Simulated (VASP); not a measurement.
# MgO (rocksalt type) (Fm-3m) in VASP: notebook, part 3 of 3

VASP 6.6.1.

## (7) Electric field gradients, PBE (volume scaled by 1.06)

INCAR

```
  PREC = Accurate
  ENCUT = 520
  EDIFF = 1E-8
  ISMEAR = -1
  SIGMA = 0.05
  LREAL = F
  LASPH = T
  NELM = 60
  ALGO = Normal
  ISIF = 2
  LWAVE = F
  LCHARG = F
  GGA = PE
  LEFG = T
  NBANDS = 11
```

KPOINTS

```
Automatic mesh
0
Gamma
  16 16 16
```

POSCAR

```
MgO
1.0
    0.0000000000      2.1686333687      2.1686333687
    2.1686333687      0.0000000000      2.1686333687
    2.1686333687      2.1686333687      0.0000000000
Mg O
1 1
Direct
    0.0000000000      0.0000000000      0.0000000000
    0.5000000000      0.5000000000      0.5000000000
```

Potentials or basis: VASP PAW PBE potentials, release 64 (Mg, O).

On the command line:

```sh
> cat potpaw_PBE.64/Mg/POTCAR potpaw_PBE.64/O/POTCAR > POTCAR
> mpirun -np 1 vasp_std > vasp.out
```

OUTCAR:

```text
PREC = Accurate
   ENCUT = 520
   EDIFF = 1E-8
   ISMEAR = -1
   LREAL = F
   LASPH = T
   NELM = 60
   ISIF = 2
   GGA = PE

 ion  position               nearest neighbor table
   1  0.000  0.000  0.000-   2 2.17   2 2.17   2 2.17   2 2.17   2 2.17   2 2.17
   2  0.500  0.500  0.500-   1 2.17   1 2.17   1 2.17   1 2.17   1 2.17   1 2.17

  LATTYP: Found a face centered cubic cell.
 ALAT       =     4.3372667374

  Lattice vectors:

 A1 = (   0.0000000000,   2.1686333687,   2.1686333687)
 A2 = (   2.1686333687,   0.0000000000,   2.1686333687)
 A3 = (   2.1686333687,   2.1686333687,   0.0000000000)

Analysis of symmetry for initial positions (statically):
=====================================================================
 Subroutine PRICEL returns:
 Original cell was already a primitive cell.

 Routine SETGRP: Setting up the symmetry group for a
 face centered cubic supercell.

 Subroutine GETGRP returns: Found 48 space group operations
 (whereof 48 operations were pure point group operations)
 out of a pool of 48 trial point group operations.

The static configuration has the point symmetry O_h .

Analysis of symmetry for dynamics (positions and initial velocities):
=====================================================================
 Subroutine PRICEL returns:
 Original cell was already a primitive cell.

 Routine SETGRP: Setting up the symmetry group for a
 face centered cubic supercell.

 Subroutine GETGRP returns: Found 48 space group operations
 (whereof 48 operations were pure point group operations)
 out of a pool of 48 trial point group operations.

The dynamic configuration has the point symmetry O_h .

 Subroutine INISYM returns: Found 48 space group operations
 (whereof 48 operations are pure point group operations),
[... 161 lines left out ...]
     10      23.2244      0.00000
     11      23.2244      0.00000
[... 309 lines left out ...]
 k-point    24 :      -0.0625    0.0625    0.0000
  band No.  band energies     occupation
      1     -14.1851      2.00000
      2       1.9264      2.00000
      3       2.4434      2.00000
      4       2.5203      2.00000
      5       7.1433      0.00000
      6      16.5980      0.00000
      7      18.0177      0.00000
      8      18.1041      0.00000
      9      21.9106      0.00000
     10      22.7454      0.00000
     11      23.1625      0.00000

 [... further k-points ...]
[... 5 lines left out ...]
  --------------------------------------------------------------------------------------
  -------------------------------------------------------------------------------------
  Total       -1.0743186     -1.0743186     -1.0743186     -0.0000000     -0.0000000      0.0000000
  in kB      -84.3830634    -84.3830634    -84.3830634     -0.0000000     -0.0000000      0.0000000
  external PRESSURE =     -84.3830634 kB  Pullay stress =       0.0000000 kB

 VOLUME and BASIS-vectors are now :
 -----------------------------------------------------------------------------
  energy-cutoff  :      520.00
  volume of cell :       20.40
      direct lattice vectors                 reciprocal lattice vectors
     0.000000000  2.168633369  2.168633369    -0.230559950  0.230559950  0.230559950
     2.168633369  0.000000000  2.168633369     0.230559950 -0.230559950  0.230559950
     2.168633369  2.168633369  0.000000000     0.230559950  0.230559950 -0.230559950

 POSITION                                       TOTAL-FORCE (eV/Angst)
 -----------------------------------------------------------------------------------
      0.00000      0.00000      0.00000        -0.000000     -0.000000      0.000000
      2.16863      2.16863      2.16863         0.000000      0.000000      0.000000
 -----------------------------------------------------------------------------------
    total drift:                               -0.000000     -0.000000      0.000000

  FREE ENERGIE OF THE ION-ELECTRON SYSTEM (eV)
  ---------------------------------------------------
  free  energy   TOTEN  =       -11.8785720524 eV

  energy  without entropy=      -11.8785720524  energy(sigma->0) =      -11.87857205

 Electric field gradients (V/A^2)
---------------------------------------------------------------------
 ion       V_xx      V_yy      V_zz      V_xy      V_xz      V_yz
---------------------------------------------------------------------
   1      -0.000    -0.000     0.000     0.000     0.000     0.000
   2      -0.000     0.000    -0.000    -0.002    -0.002    -0.002
---------------------------------------------------------------------

 Electric field gradients after diagonalization (V/A^2)
 (convention: |V_zz| > |V_xx| > |V_yy|)
----------------------------------------------------------------------
 ion       V_xx      V_yy      V_zz     asymmetry (V_yy - V_xx)/ V_zz
----------------------------------------------------------------------
   1      -0.000    -0.000     0.000       0.000
   2       0.002     0.002    -0.004       0.000
----------------------------------------------------------------------

           NMR quadrupolar parameters

 Cq : quadrupolar parameter    Cq=e*Q*V_zz/h
 eta: asymmetry parameters     (V_yy - V_xx)/ V_zz
 Q  : nuclear electric quadrupole moment in mb (millibarn)
----------------------------------------------------------------------
 ion       Cq(MHz)       eta       Q (mb)
----------------------------------------------------------------------
   1       0.000       0.000       1.000
   2      -0.000       0.000       1.000
----------------------------------------------------------------------
```

OSZICAR:

```text
N       E                     dE             d eps       ncg     rms          rms(c)
DAV:   1     0.133781283818E+02    0.13378E+02   -0.45044E+03  3654   0.637E+02
DAV:   2    -0.127852454946E+02   -0.26163E+02   -0.25343E+02  3690   0.132E+02
DAV:   3    -0.134357755860E+02   -0.65053E+00   -0.64990E+00  3842   0.178E+01
DAV:   4    -0.134374482340E+02   -0.16726E-02   -0.16726E-02  3457   0.105E+00
DAV:   5    -0.134374539366E+02   -0.57027E-05   -0.57027E-05  3748   0.602E-02    0.717E+00
DAV:   6    -0.119045736607E+02    0.15329E+01   -0.95352E+00  3310   0.164E+01    0.239E+00
DAV:   7    -0.118858583680E+02    0.18715E-01   -0.82179E-02  3514   0.234E+00    0.136E+00
DAV:   8    -0.118790962464E+02    0.67621E-02   -0.34923E-02  3364   0.205E+00    0.272E-01
DAV:   9    -0.118786164835E+02    0.47976E-03   -0.65255E-04  3664   0.181E-01    0.154E-01
DAV:  10    -0.118785699246E+02    0.46559E-04   -0.55658E-04  3529   0.179E-01    0.737E-03
DAV:  11    -0.118785721311E+02   -0.22065E-05   -0.49810E-06  3673   0.157E-02    0.641E-03
DAV:  12    -0.118785721093E+02    0.21719E-07   -0.77515E-07  3616   0.669E-03    0.808E-04
DAV:  13    -0.118785720749E+02    0.34471E-07   -0.71235E-08  3583   0.166E-03    0.149E-04
DAV:  14    -0.118785720517E+02    0.23138E-07   -0.20162E-09  1856   0.315E-04    0.409E-05
DAV:  15    -0.118785720524E+02   -0.65648E-09   -0.20527E-10  1739   0.840E-05
   1 F= -.11878572E+02 E0= -.11878572E+02  d E =-.449028E-10
```

stdout:

```text
POSCAR found type information on POSCAR MgO
 POSCAR found :  2 types and       2 ions
 scaLAPACK will be used
 LDA part: xc-table for (Slater+PW92), standard interpolation
 POSCAR, INCAR and KPOINTS ok, starting setup
 FFT: planning ... GRIDC
 FFT: planning ... GRID_SOFT
 FFT: planning ... GRID
 WAVECAR not read
 entering main loop
ion   1

ion   2
```

It took 19 s on 1 thread of Intel Xeon 6975P-C, shared host; peak memory 0.17 GiB.

What came out:

```yaml
Free_energy: -11.8786 eV
Pressure: -8.4 GPa
Band_gap_on_the_k_mesh: 3.92 eV, direct
```

Caveat: without QUAD_EFG the Cq values of the log hold for a quadrupole moment of 1 mb, not for the nuclei.

## (8) The runs side by side

```csv
level,potentials or basis,cell,gap on the mesh (eV),pressure (GPa)
LDA,"VASP PAW LDA potentials, release 64 (Mg, O)","a = 3.008 Å, angles 60.0°, 2 atoms",4.37,-11.8
PBE,"VASP PAW PBE potentials, release 64 (Mg, O)","a = 2.947 Å, angles 60.0°, 2 atoms",5.04,9.7
PBE,"VASP PAW PBE potentials, release 64 (Mg, O)","a = 2.978 Å, angles 60.0°, 2 atoms",4.73,4.1
PBE,"VASP PAW PBE potentials, release 64 (Mg, O)","a = 3.008 Å, angles 60.0°, 2 atoms",4.44,-0.7
PBE,"VASP PAW PBE potentials, release 64 (Mg, O)","a = 3.038 Å, angles 60.0°, 2 atoms",4.17,-4.9
PBE,"VASP PAW PBE potentials, release 64 (Mg, O)","a = 3.067 Å, angles 60.0°, 2 atoms",3.92,-8.4
```

Alike in all rows: task electric field gradients; no spin polarisation; k mesh 16 × 16 × 16; cutoff (eV) 520; smearing fermi-dirac 0.05 eV.

Absolute energies hang on the potentials; compare differences alone.
